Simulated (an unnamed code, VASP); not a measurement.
**Ni in VASP and in the unnamed code**

Contents of INCAR:

```
SYSTEM = Ni
PREC = Accurate
ENCUT = 600
EDIFF = 1E-6
ISMEAR = -1
SIGMA = 0.1
LREAL = .FALSE.
LASPH = .TRUE.
NELM = 120
ALGO = Normal
ISIF = 2
LWAVE = .FALSE.
LCHARG = .FALSE.
GGA = CA
NBANDS = 11
GGA_COMPAT = .FALSE.
```

File KPOINTS:

```
regular mesh
0
G
  23 23 23
  0 0 0
```

POSCAR

```
Ni
1.0
    0.0000000000      1.7104399105      1.7104399105
    1.7104399105      0.0000000000      1.7104399105
    1.7104399105      1.7104399105      0.0000000000
Ni
1
Direct
    0.0000000000      0.0000000000      0.0000000000
```

Input for the unnamed code:

```yaml
crystal:
  lattice:
    - [0.0, 1.7104399105, 1.7104399105]
    - [1.7104399105, 0.0, 1.7104399105]
    - [1.7104399105, 1.7104399105, 0.0]
  atoms:
    - { symbol: Ni, position: [0.0, 0.0, 0.0] }
hamiltonian:
  xc: lda
  pseudopotentials:
    kind: paw
    paw:
      Ni: "pseudopotentials/Ni.paw"
basis:
  ecutwfc: 420
  fft_grid_basis: typed
kpoints:
  mp_grid: { grid: [23, 23, 23], shift: [0, 0, 0] }
magnetization:
  spin_polarized: false
scf:
  occupations: { method: fermi_dirac, width: 0.1 }
  lower_state_search: "off"
output:
  stress: true
```

Alike in both runs: task single point; functional LDA; k mesh 23 × 23 × 23; occupations fermi-dirac, width 0.1 eV; no spin polarisation.

|  | VASP | unnamed code |
| --- | --- | --- |
| version | VASP 6.6.1 | unnamed code |
| potentials or method | VASP PAW LDA potentials, release 64 (Ni), cutoff 600 eV | plane waves (420 eV) with PAW, scalar-relativistic |
| valence electrons in the cell | 10 | 18 |

The unnamed code gave:

- pressure (GPa): 0.0

Task: Which values does VASP return?

Result: Pressure (GPa): -0.1.

LDA's correlation is that of Perdew and Zunger in VASP and of Perdew and Wang (1992) in the unnamed code. VASP's potentials hold 10 valence electrons a cell and the unnamed code's 18, so a difference there can come from the potentials and not from the codes.

Cost of the runs:

|  | VASP | unnamed code |
| --- | --- | --- |
| wall time | not given | 2 s |
| run on | 1 core | 2 threads |
| processor | Intel Xeon 6975P-C | Arm Neoverse V1 |
| launch command | `mpirun -np 1 vasp_std > vasp.out` | `dft run input.yaml --threads 2 --pin off --max-ram 5120MiB --backend cpu --events-out ev --progress --plain --runs-dir out` |

Each time is that of a single run on a host shared with other jobs, which can slow it. A run may also have computed things that aren't shown. The unnamed code was a development build. These times show the scale of the cost.
